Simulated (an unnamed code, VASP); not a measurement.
## Sr2Ga2O3 in VASP and in the unnamed code

INCAR

```
  ALGO = Fast
  EDIFF = 1E-6
  EDIFFG = -0.04
  ENCUT = 600
  GGA = PE
  IBRION = 2
  ISIF = 3
  ISMEAR = 0
  LASPH = T
  LCHARG = F
  LREAL = F
  LWAVE = F
  NELM = 100
  NSW = 90
  PREC = Accurate
  SIGMA = 0.1
```

KPOINTS

```
k-points
0
Gamma
  4 4 2
```

File POSCAR:

```
Sr2Ga2O3
1.0
    4.0150853700      0.0000000000      0.0000000000
    0.0000000000      4.0150853700      0.0000000000
    0.0000000000      0.0000000000      8.0301707400
Sr Ga O
2 2 3
Direct
    0.5000000000      0.5000000000      0.2500000000
    0.5000000000      0.5000000000      0.7500000000
    0.0000000000      0.0000000000      0.0000000000
    0.0000000000      0.0000000000      0.5000000000
    0.5000000000      0.0000000000      0.0000000000
    0.0000000000      0.0000000000      0.2500000000
    0.0000000000      0.0000000000      0.7500000000
```

Input for the unnamed code:

```yaml
crystal:
  lattice:
    - [4.01508537, 0.0, 0.0]
    - [0.0, 4.01508537, 0.0]
    - [0.0, 0.0, 8.03017074]
  atoms:
    - { symbol: Sr, position: [0.5, 0.5, 0.25] }
    - { symbol: Sr, position: [0.5, 0.5, 0.75] }
    - { symbol: Ga, position: [0.0, 0.0, 0.0] }
    - { symbol: Ga, position: [0.0, 0.0, 0.5] }
    - { symbol: O, position: [0.5, 0.0, 0.0] }
    - { symbol: O, position: [0.0, 0.0, 0.25] }
    - { symbol: O, position: [0.0, 0.0, 0.75] }
basis:
  ecutwfc: 420
kpoints:
  mp_grid: { grid: [4, 4, 2] }
hamiltonian:
  xc: pbe
scf:
  occupations: { method: gaussian, width: 0.1 }
  lower_state_search: "off"
output:
  forces: true
  stress: true
  eigenvalues: true
relax:
  adjacent_minimum: "off"
  f_tol: 0.04
  max_steps: 70
  cell: { stress_tol: 0.4 }
```

Change from the starting cell: ordered vacancies on the anion sites of perovskite (Pmmm, No. 47).

Alike in both runs: task relaxation of cell and atoms; functional PBE; k mesh 4 × 4 × 2; occupations gaussian, width 0.1 eV; no spin polarisation.

|  | VASP | unnamed code |
| --- | --- | --- |
| version | VASP 6.6.1 | unnamed code |
| potentials or method | VASP PAW PBE potentials, release 64 (Sr_sv, Ga_d, O) | scalar-relativistic, plane waves, PAW |
| plane-wave cutoff (eV) | 600 | 420 |
| valence electrons in the cell | 64 | 64 |

The unnamed code gave:

* gap on the k mesh at the Fermi level, each at its own relaxed structure (eV): none
* relaxed volume (Å³/atom): 17.22
* relaxed length of the cell vector where the two differ most in proportion (Å): 3.959

Q: What did VASP give for the same quantities?

A: gap on the k mesh at the Fermi level, each at its own relaxed structure (eV): none; relaxed volume (Å³/atom): 17.32; relaxed length of the cell vector where the two differ most in proportion (Å): 3.968.

A gap of «none» marks a metal or a gap that the smearing closes.

The k mesh is coarse, so the values compare programs but aren't converged.

How long it took:

|  | VASP | unnamed code |
| --- | --- | --- |
| wall time | not given | 170 s |
| run on | 1 core | 1 thread |
| processor | virtual AMD Turin | AMD EPYC (Zen 3) |
| launch command | `mpirun -np 1 vasp_std > vasp.out` | `dft run input.yaml --threads 1 --pin off --max-ram 2560MiB --backend cpu --events-out ev --progress --plain --runs-dir out` |

Each run was timed once on a host shared with other jobs, which can slow it. The unnamed code's time covers its whole relaxation, of 10 steps. The unnamed code was a development build.
